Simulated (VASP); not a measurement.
The system is TaC.

```
Ta C
1.0
     0.00000    2.22300    2.22300
     2.22300    0.00000    2.22300
     2.22300    2.22300    0.00000
Ta C
1 1
Direct
  0.00000 0.00000 0.00000
  0.50000 0.50000 0.50000
```

* Program: VASP 6.6.1
* Task: relaxation of cell and atoms
* Functional: LDA
* Potentials or basis: VASP PAW LDA potentials, release 64 (Ta_pv, C)
* Cutoff: 600 eV
* k mesh: 10 × 10 × 10
* Occupations: fermi-dirac, width 0.05 eV
* Spin: no spin polarisation

At the start: pressure -6.0 GPa; volume 10.99 Å³/atom.

Where does the relaxation end?

Over 3 steps the energy falls by 3.6 meV/atom and the volume is 10.80 Å³/atom (-1.7 %); space group Fm-3m (No. 225, to 0.1 Å) before and after.

The path:
```tsv
step	energy change (eV)	largest force (eV/Å)	pressure (GPa)	volume (Å³)
1	0.0000	0.0000	-5.97	21.97
2	0.0380	0.0000	16.68	20.70
3	-0.0071	0.0000	-0.10	21.60
```

Final structure:
```
CELL_PARAMETERS angstrom
0.00000 2.21045 2.21045
2.21045 0.00000 2.21045
2.21045 2.21045 0.00000
ATOMIC_POSITIONS crystal
Ta 0.00000 0.00000 0.00000
C 0.50000 0.50000 0.50000
```

Timing: the LDA cell relaxation behind this (2 atoms in its input) needed 51 s on one MPI rank of Intel Xeon 8259CL. Launch command: `mpirun -np 1 vasp_std > vasp.out`. The host was shared with other jobs.
